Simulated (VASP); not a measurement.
# InPd (Pm-3m) in VASP: elastic constants with PBEsol

Aim: the elastic constants of InPd with PBEsol.

Program: VASP 6.6.1. These are calculated values, not measurements. Logs are shortened: lines on timing, memory, paths and dates and some standing lists are left out, and cuts for length are marked.

## (1) The cell of the first run

Symmetry: Pm-3m, No. 221, cubic system. The conventional cell has a = 3.240 Å, b = 3.240 Å, c = 3.240 Å, α = 90.00°, β = 90.00°, γ = 90.00°. Within 3.7 Å of In (site symmetry m-3m) lie 8 Pd at 2.81 Å and 6 In at 3.24 Å. Pd (site symmetry m-3m) has 8 In at 2.81 Å and 6 Pd at 3.24 Å within 3.7 Å.

## (2) Elastic constants, PBEsol

Contents of INCAR:

```
SYSTEM = InPd
PREC = Accurate
ENCUT = 600
EDIFF = 1E-8
ISMEAR = -1
SIGMA = 0.1
LREAL = .False.
LASPH = .True.
NELM = 100
ALGO = Normal
ISIF = 3
LWAVE = .False.
LCHARG = .False.
GGA = PS
NBANDS = 18
IBRION = 6
NFREE = 2
POTIM = 0.015
NSW = 1
```

Contents of KPOINTS:

```
Automatic mesh
0
Gamma
  14 14 14
  0 0 0
```

Contents of POSCAR:

```
InPd
1.0
    3.2401351235      0.0000000000      0.0000000000
    0.0000000000      3.2401351235      0.0000000000
    0.0000000000      0.0000000000      3.2401351235
In Pd
1 1
Direct
    0.0000000000      0.0000000000      0.0000000000
    0.5000000000      0.5000000000      0.5000000000
```

Potentials or basis: VASP PAW PBE potentials, release 64 (In_d, Pd).

Command:

```console
cat potpaw_PBE.64/In_d/POTCAR potpaw_PBE.64/Pd/POTCAR > POTCAR
mpirun -np 1 vasp_std > vasp.out
```

OUTCAR:

```text
SYSTEM = InPd
   PREC = Accurate
   ENCUT = 600
   EDIFF = 1E-8
   ISMEAR = -1
   LREAL = .False.
   LASPH = .True.
   NELM = 100
   ISIF = 3
   GGA = PS
   IBRION = 6
   NFREE = 2
   POTIM = 0.015
   NSW = 1

 ion  position               nearest neighbor table
   1  0.000  0.000  0.000-   2 2.81   2 2.81   2 2.81   2 2.81   2 2.81   2 2.81   2 2.81   2 2.81

   2  0.500  0.500  0.500-   1 2.81   1 2.81   1 2.81   1 2.81   1 2.81   1 2.81   1 2.81   1 2.81

  LATTYP: Found a simple cubic cell.
 ALAT       =     3.2401351235

  Lattice vectors:

 A1 = (   3.2401351235,   0.0000000000,   0.0000000000)
 A2 = (   0.0000000000,   3.2401351235,   0.0000000000)
 A3 = (   0.0000000000,   0.0000000000,   3.2401351235)

Analysis of symmetry for initial positions (statically):
=====================================================================
 Subroutine PRICEL returns:
 Original cell was already a primitive cell.

 Routine SETGRP: Setting up the symmetry group for a
 simple cubic supercell.

 Subroutine GETGRP returns: Found 48 space group operations
 (whereof 48 operations were pure point group operations)
 out of a pool of 48 trial point group operations.

The static configuration has the point symmetry O_h .

Analysis of symmetry for dynamics (positions and initial velocities):
=====================================================================
 Subroutine PRICEL returns:
 Original cell was already a primitive cell.

 Routine SETGRP: Setting up the symmetry group for a
 simple cubic supercell.

 Subroutine GETGRP returns: Found 48 space group operations
 (whereof 48 operations were pure point group operations)
 out of a pool of 48 trial point group operations.

The dynamic configuration has the point symmetry O_h .

 Subroutine INISYM returns: Found 48 space group operations
 (whereof 48 operations are pure point group operations),
 and found     1 'primitive' translations

[... 347 lines left out ...]
      4      -3.7164      2.00000
      5      -3.7164      2.00000
      6       0.4203      2.00000
[... 481 lines left out ...]
      5      -3.7545      2.00000
      6       3.0484      2.00000
[... 10 lines left out ...]
     17      23.8300      0.00000
     18      24.3551      0.00000

 [... further k-points ...]

------------------------ aborting loop because EDIFF is reached ----------------------------------------

  FORCE on cell =-STRESS in cart. coord.  units (eV):
  Direction    XX          YY          ZZ          XY          YZ          ZX
  --------------------------------------------------------------------------------------
  -------------------------------------------------------------------------------------
  Total        0.2386875      0.2409275      0.2409275      0.0000000      0.0000000      0.0000000
  in kB       11.2421891     11.3476954     11.3476954      0.0000000      0.0000000      0.0000000
  external PRESSURE =      11.3125266 kB  Pullay stress =       0.0000000 kB
[... 17 lines left out ...]
  FREE ENERGIE OF THE ION-ELECTRON SYSTEM (eV)
  ---------------------------------------------------
  free  energy   TOTEN  =       -10.0118703525 eV

  energy  without entropy=       -9.9896685280  energy(sigma->0) =      -10.00076944

 INTERNAL STRAIN TENSORS FROM STRAINED CELLS
 ============================================

 INTERNAL STRAIN TENSOR FOR ION    1 for displacements in x,y,z  (eV/Angst):
          X           Y           Z          XY          YZ          ZX
  --------------------------------------------------------------------------------
  x     0.00000     0.00000     0.00000     0.00000     0.00000     0.00000
  y     0.00000     0.00000     0.00000     0.00000     0.00000     0.00000
  z     0.00000     0.00000     0.00000     0.00000     0.00000     0.00000

 INTERNAL STRAIN TENSORS FROM DISPLACED ATOMS
 ============================================

 INTERNAL STRAIN TENSOR FOR ION    1 for displacements in x,y,z  (eV/Angst):
          X           Y           Z          XY          YZ          ZX
  --------------------------------------------------------------------------------
  x     0.00000     0.00000     0.00000     0.00000     0.00000     0.00000
  y     0.00000     0.00000     0.00000     0.00000     0.00000     0.00000
  z     0.00000     0.00000     0.00000     0.00000     0.00000     0.00000

 INTERNAL STRAIN TENSOR FOR ION    2 for displacements in x,y,z  (eV/Angst):
          X           Y           Z          XY          YZ          ZX
  --------------------------------------------------------------------------------
  x     0.00000     0.00000     0.00000     0.00000     0.00000     0.00000
  y     0.00000     0.00000     0.00000     0.00000     0.00000     0.00000
  z     0.00000     0.00000     0.00000     0.00000     0.00000     0.00000

 Eigenvectors and eigenvalues of the dynamical matrix
 ----------------------------------------------------

   1 f  =    4.462481 THz    28.038595 2PiTHz  148.852345 cm-1    18.455330 meV
             X         Y         Z           dx          dy          dz
      0.000000  0.000000  0.000000    -0.000000    0.693746    0.000000
      1.620068  1.620068  1.620068    -0.000000   -0.720220    0.000000
[... 21 lines left out ...]
   6 f/i=    0.001193 THz     0.007493 2PiTHz    0.039779 cm-1     0.004932 meV
             X         Y         Z           dx          dy          dz
      0.000000  0.000000  0.000000     0.720220    0.000000    0.000000
      1.620068  1.620068  1.620068     0.693746    0.000000    0.000000

--------------------------------------------------------------------------------------------------------

 ELASTIC MODULI CONTR FROM IONIC RELAXATION (kBar)
 Direction    XX          YY          ZZ          XY          YZ          ZX
 --------------------------------------------------------------------------------
 XX           0.0000      0.0000      0.0000      0.0000      0.0000      0.0000
 YY           0.0000      0.0000      0.0000      0.0000      0.0000      0.0000
 ZZ           0.0000      0.0000      0.0000      0.0000      0.0000      0.0000
 XY           0.0000      0.0000      0.0000      0.0000      0.0000      0.0000
 YZ           0.0000      0.0000      0.0000      0.0000      0.0000      0.0000
 ZX           0.0000      0.0000      0.0000      0.0000      0.0000      0.0000
 --------------------------------------------------------------------------------

 TOTAL ELASTIC MODULI (kBar)
 Direction    XX          YY          ZZ          XY          YZ          ZX
 --------------------------------------------------------------------------------
 XX        1613.6627   1324.8394   1324.8394     -0.0000     -0.0000      0.0000
 YY        1324.8394   1613.6627   1324.8394      0.0000      0.0000      0.0000
 ZZ        1324.8394   1324.8394   1613.6627     -0.0000      0.0000      0.0000
 XY          -0.0000      0.0000     -0.0000    618.2254      0.0000      0.0000
 YZ          -0.0000      0.0000      0.0000      0.0000    618.2254      0.0000
 ZX           0.0000      0.0000      0.0000      0.0000      0.0000    618.2254
 --------------------------------------------------------------------------------
```

OSZICAR:

```text
N       E                     dE             d eps       ncg     rms          rms(c)
DAV:   1     0.179029147746E+03    0.17903E+03   -0.12168E+04  4370   0.186E+03
DAV:   2    -0.692733826759E-01   -0.17910E+03   -0.17149E+03  4388   0.392E+02
DAV:   3    -0.100808894150E+02   -0.10012E+02   -0.99024E+01  4788   0.954E+01
[... 207 lines left out ...]
DAV:   5    -0.100118712434E+02    0.62273E-05   -0.27097E-05 11380   0.366E-02    0.110E-02
DAV:   6    -0.100118703439E+02    0.89950E-06   -0.37532E-06 11374   0.113E-02    0.415E-03
DAV:   7    -0.100118703644E+02   -0.20515E-07   -0.32926E-07 13782   0.388E-03    0.952E-04
DAV:   8    -0.100118703519E+02    0.12476E-07   -0.35642E-08 11072   0.155E-03    0.444E-04
DAV:   9    -0.100118703525E+02   -0.59526E-09   -0.17387E-08  8952   0.709E-04
  17 F= -.10011870E+02 E0= -.10000769E+02  d E =-.222018E-01
```

stdout:

```text
POSCAR found type information on POSCAR InPd
 POSCAR found :  2 types and       2 ions
 scaLAPACK will be used
 -----------------------------------------------------------------------------
|                                                                             |
|                                                                             |
|     You enforced a specific xc type in the INCAR file but a different       |
|     I HOPE YOU KNOW WHAT YOU ARE DOING!                                     |
|                                                                             |
[... 33 lines left out ...]
 Finite differences progress:
 bond charge predicted
 Finite differences progress:
 bond charge predicted
 Finite differences progress:
 bond charge predicted
 Finite differences progress:
 bond charge predicted
 Finite differences progress:
 bond charge predicted
 Finite differences progress:
```

Wall time 59 min (1 thread of Intel Xeon Platinum 8259CL at 2.50GHz (Skylake/Cascade Lake), shared host); peak memory 1 GiB.

Results:

- Elastic constants C11, C12, C44: 161, 132, 62 GPa
- Voigt bulk modulus: 142 GPa
- Highest phonon frequency at Γ: 149 cm⁻¹

Phonon frequencies in cm⁻¹ (negative: imaginary):
| q point | frequencies |
| --- | --- |
| (0.000, 0.000, 0.000) | 0 0 0 149 149 149 |

Elastic tensor in Voigt notation (GPa, in the Cartesian axes of the cell as first typed):
```
161 132 132   0   0   0
132 161 132   0   0   0
132 132 161   0   0   0
  0   0   0  62   0   0
  0   0   0   0  62   0
  0   0   0   0   0  62
```

Clamped-ion elastic tensor (GPa):
```
161 132 132   0   0   0
132 161 132   0   0   0
132 132 161   0   0   0
  0   0   0  62   0   0
  0   0   0   0  62   0
  0   0   0   0   0  62
```

Caveat: the cell is under stress, which shifts elastic constants; the PAW data sets were made with another functional, which shifts forces and pressure a little; spin-orbit coupling is left out, which moves the levels of the heavy elements.
